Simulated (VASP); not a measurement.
# Cu (Fm-3m) in VASP: single point with r2SCAN

Aim: the single point of Cu with r2SCAN.

All numbers are computed with VASP 6.6.1; they aren't measurements. Logs are shortened: lines on timing, memory, paths and dates and some standing lists are left out, and cuts for length are marked.

## (1) The cell of the first run

The structure is cubic, space group Fm-3m (No. 225). The conventional cell has a = 3.630 Å, b = 3.630 Å, c = 3.630 Å, α = 90.00°, β = 90.00°, γ = 90.00°. Cu (site symmetry m-3m) has 12 Cu at 2.57 Å within 3.4 Å.

## (2) Single point, r2SCAN

File POSCAR:

```
Cu
1.0
    0.0000000000      1.8148741505      1.8148741505
    1.8148741505      0.0000000000      1.8148741505
    1.8148741505      1.8148741505      0.0000000000
Cu
1
Direct
    0.0000000000      0.0000000000      0.0000000000
```

File INCAR.step1:

```
PREC     = Accurate       # precision mode
ENCUT    = 660            # plane-wave cutoff, eV
ISMEAR   = 0              # smearing method
SIGMA    = 0.1            # smearing width, eV
LREAL    = F              # projectors in reciprocal space
LASPH    = T              # aspherical terms in the spheres
NELM     = 120            # most SCF steps
NBANDS   = 12             # bands
GGA      = PE             # functional
ALGO     = Normal         # electronic algorithm
EDIFF    = 1E-5           # SCF threshold, eV
LWAVE    = T              # write WAVECAR
LCHARG   = F              # write CHGCAR
GGA_COMPAT= F
```

File INCAR.step2:

```
PREC     = Accurate       # precision mode
ENCUT    = 660            # plane-wave cutoff, eV
EDIFF    = 1E-6           # SCF threshold, eV
ISMEAR   = 0              # smearing method
SIGMA    = 0.1            # smearing width, eV
LREAL    = F              # projectors in reciprocal space
LASPH    = T              # aspherical terms in the spheres
NELM     = 120            # most SCF steps
ALGO     = Normal         # electronic algorithm
ISIF     = 2              # what is computed and relaxed
LWAVE    = F              # write WAVECAR
LCHARG   = T              # write CHGCAR
METAGGA  = R2SCAN         # meta-GGA
LMIXTAU  = T            
LELF     = T              # ELF
LVHAR    = T            
NBANDS   = 12             # bands
ISTART   = 1            
GGA_COMPAT= F
```

File KPOINTS:

```
Automatic mesh
0
Gamma
  20 20 20
```

Potentials or basis: VASP PAW PBE potentials, release 64 (Cu).

Started as:

```bash
$ cat potpaw_PBE.64/Cu/POTCAR > POTCAR
$ cp INCAR.step1 INCAR
$ mpirun -np 1 vasp_std > vasp.out
$ cp INCAR.step2 INCAR
$ mpirun -np 1 vasp_std > vasp.out
```

OUTCAR:

```text
PREC = Accurate
   ENCUT = 660
   EDIFF = 1E-6
   ISMEAR = 0
   LREAL = F
   LASPH = T
   NELM = 120
   ISIF = 2
   METAGGA = R2SCAN
   ISTART = 1

 ion  position               nearest neighbor table
   1  0.000  0.000  0.000-

  LATTYP: Found a face centered cubic cell.
 ALAT       =     3.6297483010

  Lattice vectors:

 A1 = (   0.0000000000,   1.8148741505,   1.8148741505)
 A2 = (   1.8148741505,   0.0000000000,   1.8148741505)
 A3 = (   1.8148741505,   1.8148741505,   0.0000000000)

Analysis of symmetry for initial positions (statically):
=====================================================================
 Subroutine PRICEL returns:
 Original cell was already a primitive cell.

 Routine SETGRP: Setting up the symmetry group for a
 face centered cubic supercell.

 Subroutine GETGRP returns: Found 48 space group operations
 (whereof 48 operations were pure point group operations)
 out of a pool of 48 trial point group operations.

The static configuration has the point symmetry O_h .

Analysis of symmetry for dynamics (positions and initial velocities):
=====================================================================
 Subroutine PRICEL returns:
 Original cell was already a primitive cell.

 Routine SETGRP: Setting up the symmetry group for a
 face centered cubic supercell.

 Subroutine GETGRP returns: Found 48 space group operations
 (whereof 48 operations were pure point group operations)
 out of a pool of 48 trial point group operations.

The dynamic configuration has the point symmetry O_h .

 Subroutine INISYM returns: Found 48 space group operations
 (whereof 48 operations are pure point group operations),
 and found     1 'primitive' translations

----------------------------------------------------------------------------------------

                                     Primitive cell

  volume of cell :      11.9555

  direct lattice vectors                    reciprocal lattice vectors
     0.000000000  1.814874150  1.814874150    -0.275501197  0.275501197  0.275501197
     1.814874150  0.000000000  1.814874150     0.275501197 -0.275501197  0.275501197
     1.814874150  1.814874150  0.000000000     0.275501197  0.275501197 -0.275501197

  length of vectors
     2.566619638  2.566619638  2.566619638     0.477182070  0.477182070  0.477182070

  position of ions in fractional coordinates (direct lattice)
     0.000000000  0.000000000  0.000000000

  ion indices of the primitive-cell ions
   primitive index   ion index
                 1           1

----------------------------------------------------------------------------------------

 KPOINTS: Automatic mesh

Automatic generation of k-mesh.
 Grid dimensions read from file:
 generate k-points for:   20   20   20

 Generating k-lattice:

  Cartesian coordinates                     Fractional coordinates (reciprocal lattice)
    -0.013775060  0.013775060  0.013775060     0.050000000  0.000000000  0.000000000
     0.013775060 -0.013775060  0.013775060     0.000000000  0.050000000  0.000000000
     0.013775060  0.013775060 -0.013775060     0.000000000  0.000000000  0.050000000

  Length of vectors
     0.023859103  0.023859103  0.023859103

  Shift w.r.t. Gamma in fractional coordinates (k-lattice)
     0.000000000  0.000000000  0.000000000

 Subroutine IBZKPT returns following result:
 ===========================================

 Found    256 irreducible k-points:

 Following reciprocal coordinates:
            Coordinates               Weight
  0.000000  0.000000  0.000000      1.000000
  0.050000  0.000000  0.000000      8.000000
  0.100000  0.000000  0.000000      8.000000
  0.150000  0.000000  0.000000      8.000000
  0.200000  0.000000  0.000000      8.000000
  0.250000  0.000000  0.000000      8.000000
[... 16 lines left out ...]
 -0.400000  0.050000  0.000000     24.000000
 -0.350000  0.050000  0.000000     24.000000
 [... further k-points ...]
   k-points           NKPTS =    256   k-points in BZ     NKDIM =    256   number of bands    NBANDS=     12
   number of dos      NEDOS =    301   number of ions     NIONS =      1
   total plane-waves  NPLWV =  13824
   dimension x,y,z NGX =    24 NGY =   24 NGZ =   24
   dimension x,y,z NGXF=    48 NGYF=   48 NGZF=   48
   ions per type =               1
   NGX,Y,Z   is equivalent  to a cutoff of  15.55, 15.55, 15.55 a.u.
   NGXF,Y,Z  is equivalent  to a cutoff of  31.09, 31.09, 31.09 a.u.
 SYSTEM =  unknown system
   PREC   = accura    normal or accurate (medium, high low for compatibility)
   ISTART =      1    job   : 0-new  1-cont  2-samecut
   ICHARG =      0    charge: 1-file 2-atom 10-const
   ISPIN  =      1    spin polarized calculation?
   LNONCOLLINEAR =      F non collinear calculations
   LSORBIT =      F    spin-orbit coupling
   LASPH  =      T    aspherical Exc in radial PAW
   ENCUT  =  660.0 eV  48.51 Ry    6.96 a.u.   5.38  5.38  5.38*2*pi/ulx,y,z
   NELM   =    120;   NELMIN=  2; NELMDL=  0     # of ELM steps
   EDIFF  = 0.1E-05   stopping-criterion for ELM
   LREAL  =      F    real-space projection
[... 7 lines left out ...]
   TEBEG  =    0.0;   TEEND  =   0.0 temperature during run
   PSTRESS=    0.0 pullay stress
   NELECT =      11.0000    total number of electrons
   NUPDOWN=      -1.0000    fix difference up-down
   EMIN   =  10.00;   EMAX   =-10.00  energy-range for DOS
   EFERMI =   0.00;   METHOD = LEGACY
   ISMEAR =     0;   SIGMA  =   0.10  broadening in eV -4-tet -1-fermi 0-gaus
   EFERMI_NEDOS =   21; number of points for ismear=-14 and -15
   IALGO  =     38    algorithm
   IMIX   =      4    mixing-type and parameters
     AMIX     =   0.40;   BMIX     =  1.00
     AMIX_MAG =   1.60;   BMIX_MAG =  1.00
  volume/ion in A,a.u.               =      11.96        80.68
  Fermi-wavevector in a.u.,A,eV,Ry     =   1.592267  3.008948 34.495041  2.535314
  Thomas-Fermi vector in A             =   2.690679
   LORBIT       =      0    0 simple, 1 ext, 2 COOP (PROOUT), +10 PAW based schemes
   METAGGA = R2SCAN    functional components
   LHFCALC =     F    Hartree Fock is set to
   AEXX    =    0.0000 exact exchange contribution
   IVDW    =     0    specifies the selected vdW correction
   LEPSILON=     F    determine dielectric tensor
   LRPA    =     F    only Hartree local field effects (RPA)
 non-spin polarized calculation
 Gauss-broadening in eV      SIGMA  =   0.10
  energy-cutoff  :      660.00
  volume of cell :       11.96
 maximum number of plane-waves:       477
 NGX is ok and might be reduce to    24
   NGX = 11   NGY = 11   NGZ = 11

 number of electron      10.9999998 magnetization

 Free energy of the ion-electron system (eV)
  ---------------------------------------------------
  ext. energy  EPLUGINS =         0.00000000
  ---------------------------------------------------
  free energy    TOTEN  =       -10.82023713 eV

  energy without entropy =      -10.81900860  energy(sigma->0) =      -10.81962287

 E-fermi :   7.2158     XC(G=0): -13.6618

 val. band max:        7.1958566080   @ k =   0.5000   0.2500   0.1000
 cond. band min:       7.2690265384   @ k =   0.5000   0.3500   0.1500
 fundamental gap:      0.0731699304
 Fermi energy:         7.2158140505

 k-point     1 :       0.0000    0.0000    0.0000
  band No.  band energies     occupation
      1      -2.3227      2.00000
      2       4.1530      2.00000
      3       4.1530      2.00000
      4       4.1530      2.00000
      5       4.9523      2.00000
      6       4.9523      2.00000
      7      30.5283      0.00000
      8      33.4639      0.00000
      9      33.4639      0.00000
     10      33.4639      0.00000
     11      35.8391      0.00000
     12      35.8391      0.00000

 k-point     2 :       0.0500    0.0000    0.0000
  band No.  band energies     occupation
      1      -2.2288      2.00000
      2       4.1331      2.00000
      3       4.1704      2.00000
      4       4.1704      2.00000
      5       4.9453      2.00000
      6       4.9453      2.00000
      7      30.0252      0.00000
      8      32.1407      0.00000
      9      33.1226      0.00000
     10      33.1226      0.00000
     11      36.3149      0.00000
     12      36.3149      0.00000

 k-point     3 :       0.1000    0.0000    0.0000
  band No.  band energies     occupation
      1      -1.9495      2.00000
      2       4.0781      2.00000
      3       4.2169      2.00000
      4       4.2169      2.00000
      5       4.9298      2.00000
      6       4.9298      2.00000
      7      27.9867      0.00000
      8      31.3911      0.00000
      9      32.4845      0.00000
     10      32.4845      0.00000
     11      37.3250      0.00000
     12      37.3250      0.00000
[... 286 lines left out ...]
 k-point    23 :      -0.4000    0.0500    0.0000
  band No.  band energies     occupation
      1       1.9716      2.00000
      2       4.1166      2.00000
      3       4.1629      2.00000
      4       4.8845      2.00000
      5       5.4064      2.00000
      6       5.9013      2.00000
      7      12.8851      0.00000
      8      27.8025      0.00000
      9      29.8237      0.00000
     10      30.5637      0.00000
     11      33.4525      0.00000
     12      34.8873      0.00000

 k-point    24 :      -0.3500    0.0500    0.0000
  band No.  band energies     occupation
      1       1.6129      2.00000
      2       4.1681      2.00000
      3       4.2076      2.00000
      4       4.3548      2.00000
      5       5.2776      2.00000
      6       5.5665      2.00000
      7      14.7940      0.00000
      8      27.7410      0.00000
      9      30.2287      0.00000
     10      31.3022      0.00000
     11      33.5375      0.00000
     12      35.3442      0.00000

 [... further k-points ...]

------------------------ aborting loop because EDIFF is reached ----------------------------------------

  FORCE on cell =-STRESS in cart. coord.  units (eV):
  Direction    XX          YY          ZZ          XY          YZ          ZX
  --------------------------------------------------------------------------------------
  -------------------------------------------------------------------------------------
  Total       -0.4467440     -0.4467440     -0.4467440     -0.0000000     -0.0000000     -0.0000000
  in kB      -59.8686903    -59.8686903    -59.8686903     -0.0000000     -0.0000000     -0.0000000
  external PRESSURE =     -59.8686903 kB  Pullay stress =       0.0000000 kB

 VOLUME and BASIS-vectors are now :
 -----------------------------------------------------------------------------
  energy-cutoff  :      660.00
  volume of cell :       11.96
      direct lattice vectors                 reciprocal lattice vectors
     0.000000000  1.814874150  1.814874150    -0.275501197  0.275501197  0.275501197
     1.814874150  0.000000000  1.814874150     0.275501197 -0.275501197  0.275501197
     1.814874150  1.814874150  0.000000000     0.275501197  0.275501197 -0.275501197

 POSITION                                       TOTAL-FORCE (eV/Angst)
 -----------------------------------------------------------------------------------
      0.00000      0.00000      0.00000         0.000000     -0.000000      0.000000
 -----------------------------------------------------------------------------------
    total drift:                               -0.000000      0.000000      0.000000

  FREE ENERGIE OF THE ION-ELECTRON SYSTEM (eV)
  ---------------------------------------------------
  free  energy   TOTEN  =       -10.8202371341 eV

  energy  without entropy=      -10.8190085978  energy(sigma->0) =      -10.81962287
```

It took 4.1 min on 1 thread of Intel Xeon 8481C, shared host; peak memory 0.18 GiB.

Results:

```
Free energy            : -10.8202 eV
Pressure               : -6.0 GPa
Band gap on the k mesh : zero (an odd number of electrons rules out a gap without spin polarisation)
```

Levels at points of the mesh, in eV from the Fermi level:
| k point | band 3 | band 4 | band 5 | band 6 | band 7 | band 8 | band 9 | band 10 |
| --- | --- | --- | --- | --- | --- | --- | --- | --- |
| (0.00, 0.00, 0.00) | -3.06 | -3.06 | -2.26 | -2.26 | 23.31 | 26.25 | 26.25 | 26.25 |
| (0.50, 0.00, 0.00) | -3.11 | -1.69 | -1.69 | -0.97 | 3.94 | 21.83 | 22.98 | 22.98 |
| (0.50, 0.50, 0.00) | -1.72 | -1.54 | -1.54 | 1.63 | 7.38 | 13.70 | 13.70 | 18.02 |

Caveat: the cell stands under tension; the PAW data sets were made with another functional, which shifts forces and pressure a little.

The gap in the log of VASP goes by the Fermi energy; the results here count the filled bands.